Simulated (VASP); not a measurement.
# Hg (I4/mmm) in VASP: further runs

Hg is run at these levels: PBEsol; tasks: single point, relaxation of cell and atoms.

Program: VASP 6.6.1. These are calculated values, not measurements. Logs are shortened: lines on timing, memory, paths and dates and some standing lists are left out, and cuts for length are marked.

### 1 The cell of the first run

The typed cell holds 1 atom: a = 3.144 Å, b = 3.144 Å, c = 3.144 Å, α = 109.48°, β = 109.48°, γ = 109.45°.

### 2 Single point, PBEsol

File INCAR:

```
ALGO = Normal ; EDIFF = 1E-6
ENCUT = 520 ; GGA = PS
ISIF = 2 ; ISMEAR = 0
LASPH = True ; LCHARG = True
LELF = True ; LREAL = False
LVHAR = True ; LWAVE = False
NBANDS = 12 ; NELM = 100
PREC = Accurate ; SIGMA = 0.1
```

File KPOINTS:

```
k-points
0
Gamma
  16 16 16
```

File POSCAR:

```
Hg
1.0
   -1.8147931878      1.8147931878      1.8154054302
    1.8147931878     -1.8147931878      1.8154054302
    1.8147931878      1.8147931878     -1.8154054302
Hg
1
Direct
    0.5000000000      0.5000000000      0.0000000000
```

Potentials or basis: VASP PAW PBE potentials, release 64 (Hg).

Command:

```
$ cat potpaw_PBE.64/Hg/POTCAR > POTCAR
$ mpirun -np 1 vasp_std > vasp.out
```

OUTCAR:

```text
EDIFF = 1E-6
   ENCUT = 520
   GGA = PS
   ISIF = 2
   ISMEAR = 0
   LASPH = True
   LREAL = False
   NELM = 100
   PREC = Accurate

 ion  position               nearest neighbor table
   1  0.500  0.500  0.000-

  LATTYP: Found a body centered tetragonal cell.
 ALAT       =     3.6295863756
 C/A-ratio  =     1.0003373621

  Lattice vectors:

 A1 = (  -1.8147931878,   1.8147931878,   1.8154054302)
 A2 = (   1.8147931878,  -1.8147931878,   1.8154054302)
 A3 = (   1.8147931878,   1.8147931878,  -1.8154054302)

Analysis of symmetry for initial positions (statically):
=====================================================================
 Subroutine PRICEL returns:
 Original cell was already a primitive cell.

 Routine SETGRP: Setting up the symmetry group for a
 body centered tetragonal supercell.

 Subroutine GETGRP returns: Found 16 space group operations
 (whereof 16 operations were pure point group operations)
 out of a pool of 16 trial point group operations.

The static configuration has the point symmetry D_4h.

Analysis of symmetry for dynamics (positions and initial velocities):
=====================================================================
 Subroutine PRICEL returns:
 Original cell was already a primitive cell.

 Routine SETGRP: Setting up the symmetry group for a
 body centered tetragonal supercell.

 Subroutine GETGRP returns: Found 16 space group operations
 (whereof 16 operations were pure point group operations)
 out of a pool of 16 trial point group operations.

The dynamic configuration has the point symmetry D_4h.

 Subroutine INISYM returns: Found 16 space group operations
 (whereof 16 operations are pure point group operations),
 and found     1 'primitive' translations

----------------------------------------------------------------------------------------

                                     Primitive cell

  volume of cell :      23.9160

  direct lattice vectors                    reciprocal lattice vectors
    -1.814793188  1.814793188  1.815405430     0.000000000  0.275513487  0.275420571
     1.814793188 -1.814793188  1.815405430     0.275513487  0.000000000  0.275420571
     1.814793188  1.814793188 -1.815405430     0.275513487  0.275513487  0.000000000

  length of vectors
     3.143667525  3.143667525  3.143667525     0.389569214  0.389569214  0.389634910

  position of ions in fractional coordinates (direct lattice)
     0.500000000  0.500000000  0.000000000

  ion indices of the primitive-cell ions
   primitive index   ion index
                 1           1

----------------------------------------------------------------------------------------

 KPOINTS: k-points

Automatic generation of k-mesh.
 Grid dimensions read from file:
 generate k-points for:   16   16   16

 Generating k-lattice:

  Cartesian coordinates                     Fractional coordinates (reciprocal lattice)
     0.000000000  0.017219593  0.017213786     0.062500000 -0.000000000  0.000000000
     0.017219593  0.000000000  0.017213786    -0.000000000  0.062500000  0.000000000
     0.017219593  0.017219593  0.000000000     0.000000000  0.000000000  0.062500000

  Length of vectors
     0.024348076  0.024348076  0.024352182

  Shift w.r.t. Gamma in fractional coordinates (k-lattice)
     0.000000000  0.000000000  0.000000000

 Subroutine IBZKPT returns following result:
 ===========================================

 Found    349 irreducible k-points:

 Following reciprocal coordinates:
            Coordinates               Weight
  0.000000  0.000000  0.000000      1.000000
  0.062500  0.000000 -0.000000      8.000000
  0.125000  0.000000 -0.000000      8.000000
  0.187500  0.000000 -0.000000      8.000000
  0.250000  0.000000 -0.000000      8.000000
  0.312500  0.000000 -0.000000      8.000000
[... 16 lines left out ...]
 -0.125000  0.062500  0.000000     16.000000
 -0.062500  0.062500  0.000000      4.000000
 [... further k-points ...]
   k-points           NKPTS =    349   k-points in BZ     NKDIM =    349   number of bands    NBANDS=     12
   number of dos      NEDOS =    301   number of ions     NIONS =      1
   total plane-waves  NPLWV =  13824
   dimension x,y,z NGX =    24 NGY =   24 NGZ =   24
   dimension x,y,z NGXF=    48 NGYF=   48 NGZF=   48
   ions per type =               1
   NGX,Y,Z   is equivalent  to a cutoff of  12.69, 12.69, 12.69 a.u.
   NGXF,Y,Z  is equivalent  to a cutoff of  25.38, 25.38, 25.38 a.u.
 SYSTEM =  unknown system
   PREC   = accura    normal or accurate (medium, high low for compatibility)
   ISTART =      0    job   : 0-new  1-cont  2-samecut
   ICHARG =      2    charge: 1-file 2-atom 10-const
   ISPIN  =      1    spin polarized calculation?
   LNONCOLLINEAR =      F non collinear calculations
   LSORBIT =      F    spin-orbit coupling
   LASPH  =      T    aspherical Exc in radial PAW
   ENCUT  =  520.0 eV  38.22 Ry    6.18 a.u.   5.85  5.85  5.85*2*pi/ulx,y,z
   NELM   =    100;   NELMIN=  2; NELMDL= -5     # of ELM steps
   EDIFF  = 0.1E-05   stopping-criterion for ELM
   LREAL  =      F    real-space projection
   EDIFFG = 0.1E-04   stopping-criterion for IOM
   NSW    =      0    number of steps for IOM
   IBRION =     -1    ionic relax: 0-MD 1-quasi-New 2-CG
   NFREE  =      0    steps in history (QN), initial steepest desc. (CG)
   ISIF   =      2    stress and relaxation
   ISYM   =      2    0-nonsym 1-usesym 2-fastsym
   POTIM  = 0.5000    time-step for ionic-motion
   TEBEG  =    0.0;   TEEND  =   0.0 temperature during run
   PSTRESS=    0.0 pullay stress
   NELECT =      12.0000    total number of electrons
   NUPDOWN=      -1.0000    fix difference up-down
   EMIN   =  10.00;   EMAX   =-10.00  energy-range for DOS
   EFERMI =   0.00;   METHOD = LEGACY
   ISMEAR =     0;   SIGMA  =   0.10  broadening in eV -4-tet -1-fermi 0-gaus
   EFERMI_NEDOS =   21; number of points for ismear=-14 and -15
   IALGO  =     38    algorithm
   IMIX   =      4    mixing-type and parameters
     AMIX     =   0.40;   BMIX     =  1.00
     AMIX_MAG =   1.60;   BMIX_MAG =  1.00
  volume/ion in A,a.u.               =      23.92       161.39
  Fermi-wavevector in a.u.,A,eV,Ry     =   1.300886  2.458318 23.025203  1.692305
  Thomas-Fermi vector in A             =   2.432056
   LORBIT       =      0    0 simple, 1 ext, 2 COOP (PROOUT), +10 PAW based schemes
   GGA     = PS    functional components
   LHFCALC =     F    Hartree Fock is set to
   AEXX    =    0.0000 exact exchange contribution
   IVDW    =     0    specifies the selected vdW correction
   LEPSILON=     F    determine dielectric tensor
   LRPA    =     F    only Hartree local field effects (RPA)
 non-spin polarized calculation
 Gauss-broadening in eV      SIGMA  =   0.10
  energy-cutoff  :      520.00
  volume of cell :       23.92
 maximum number of plane-waves:       682
   NGX = 11   NGY = 11   NGZ = 11

 number of electron      11.9999997 magnetization

 Free energy of the ion-electron system (eV)
  ---------------------------------------------------
  ext. energy  EPLUGINS =         0.00000000
  ---------------------------------------------------
  free energy    TOTEN  =        -0.55689001 eV

  energy without entropy =       -0.55625491  energy(sigma->0) =       -0.55657246

 E-fermi :   2.3742     XC(G=0): -10.9778

 val. band max:        2.3422947710   @ k =  -0.4375   0.5000   0.0625
 cond. band min:       2.5233504478   @ k =  -0.1875   0.5000   0.1875
 fundamental gap:      0.1810556768
 Fermi energy:         2.3742262672

 k-point     1 :       0.0000    0.0000    0.0000
  band No.  band energies     occupation
      1      -6.5334      2.00000
      2      -4.5816      2.00000
      3      -4.5816      2.00000
      4      -4.5807      2.00000
      5      -3.6983      2.00000
      6      -3.6973      2.00000
      7      17.5304      0.00000
      8      17.5352      0.00000
      9      17.5352      0.00000
     10      18.5589      0.00000
     11      18.5639      0.00000
     12      18.5639      0.00000

 k-point     2 :       0.0625    0.0000   -0.0000
  band No.  band energies     occupation
      1      -6.4286      2.00000
      2      -4.5992      2.00000
      3      -4.5743      2.00000
      4      -4.5314      2.00000
      5      -3.7177      2.00000
      6      -3.6967      2.00000
      7      16.8344      0.00000
      8      17.3796      0.00000
      9      17.5542      0.00000
     10      17.8522      0.00000
     11      18.1043      0.00000
     12      18.2594      0.00000

 k-point     3 :       0.1250    0.0000   -0.0000
  band No.  band energies     occupation
      1      -6.1284      2.00000
      2      -4.6502      2.00000
      3      -4.5448      2.00000
      4      -4.3869      2.00000
      5      -3.7648      2.00000
      6      -3.6938      2.00000
      7      14.5841      0.00000
      8      16.5031      0.00000
      9      17.0425      0.00000
     10      17.5000      0.00000
     11      17.6053      0.00000
     12      18.4218      0.00000
[... 286 lines left out ...]
 k-point    23 :      -0.1250    0.0625    0.0000
  band No.  band energies     occupation
      1      -6.2250      2.00000
      2      -4.6158      2.00000
      3      -4.5872      2.00000
      4      -4.4220      2.00000
      5      -3.7529      2.00000
      6      -3.6928      2.00000
      7      15.6774      0.00000
      8      16.0128      0.00000
      9      16.9703      0.00000
     10      17.6751      0.00000
     11      18.1864      0.00000
     12      18.4778      0.00000

 k-point    24 :      -0.0625    0.0625    0.0000
  band No.  band energies     occupation
      1      -6.4285      2.00000
      2      -4.5997      2.00000
      3      -4.5734      2.00000
      4      -4.5319      2.00000
      5      -3.7169      2.00000
      6      -3.6974      2.00000
      7      16.8413      0.00000
      8      17.3785      0.00000
      9      17.5494      0.00000
     10      17.8492      0.00000
     11      18.0994      0.00000
     12      18.2648      0.00000

 [... further k-points ...]

------------------------ aborting loop because EDIFF is reached ----------------------------------------

  FORCE on cell =-STRESS in cart. coord.  units (eV):
  Direction    XX          YY          ZZ          XY          YZ          ZX
  --------------------------------------------------------------------------------------
  -------------------------------------------------------------------------------------
  Total        0.0484730      0.0484730      0.0476966      0.0000000      0.0000000      0.0000000
  in kB        3.2473033      3.2473033      3.1952855      0.0000000      0.0000000      0.0000000
  external PRESSURE =       3.2299640 kB  Pullay stress =       0.0000000 kB

 VOLUME and BASIS-vectors are now :
 -----------------------------------------------------------------------------
  energy-cutoff  :      520.00
  volume of cell :       23.92
      direct lattice vectors                 reciprocal lattice vectors
    -1.814793188  1.814793188  1.815405430     0.000000000  0.275513487  0.275420571
     1.814793188 -1.814793188  1.815405430     0.275513487  0.000000000  0.275420571
     1.814793188  1.814793188 -1.815405430     0.275513487  0.275513487  0.000000000

 POSITION                                       TOTAL-FORCE (eV/Angst)
 -----------------------------------------------------------------------------------
      0.00000      0.00000      1.81541        -0.000000      0.000000      0.000000
 -----------------------------------------------------------------------------------
    total drift:                               -0.000000      0.000000      0.000000

  FREE ENERGIE OF THE ION-ELECTRON SYSTEM (eV)
  ---------------------------------------------------
  free  energy   TOTEN  =        -0.5568900140 eV

  energy  without entropy=       -0.5562549140  energy(sigma->0) =       -0.55657246
```

Wall time 37 s (1 thread of AMD EPYC 9R45 (Zen 5), shared host); peak memory 0.19 GiB.

Results:

- Free energy: -0.5569 eV
- Pressure: 0.3 GPa
- Band gap on the k mesh: zero (bands 6 and 7 overlap by 4.42 eV)

Levels at points of the mesh, in eV from the Fermi level:
| k point | band 2 | band 3 | band 4 | band 5 | band 6 | band 7 | band 8 | band 9 | band 10 | band 11 |
| --- | --- | --- | --- | --- | --- | --- | --- | --- | --- | --- |
| (0.00, 0.00, 0.00) | -6.96 | -6.96 | -6.95 | -6.07 | -6.07 | 15.16 | 15.16 | 15.16 | 16.18 | 16.19 |
| (0.50, 0.00, 0.00) | -7.41 | -6.14 | -6.03 | -5.43 | -1.30 | -1.19 | 9.48 | 10.15 | 14.67 | 15.51 |
| (0.50, 0.50, 0.00) | -7.41 | -6.14 | -6.03 | -5.43 | -1.30 | -1.19 | 9.48 | 10.14 | 14.66 | 15.51 |
| (0.50, 0.50, 0.50) | -7.67 | -5.59 | -5.59 | -5.59 | 3.23 | 3.88 | 3.88 | 3.88 | 10.14 | 10.15 |

Caveat: the PAW data sets were made with another functional, which shifts forces and pressure a little; spin-orbit coupling is left out, which moves the levels of the heavy elements.

(Continued in part 2 of 2.)

The gap in the log of VASP goes by the Fermi energy; the results here count the filled bands.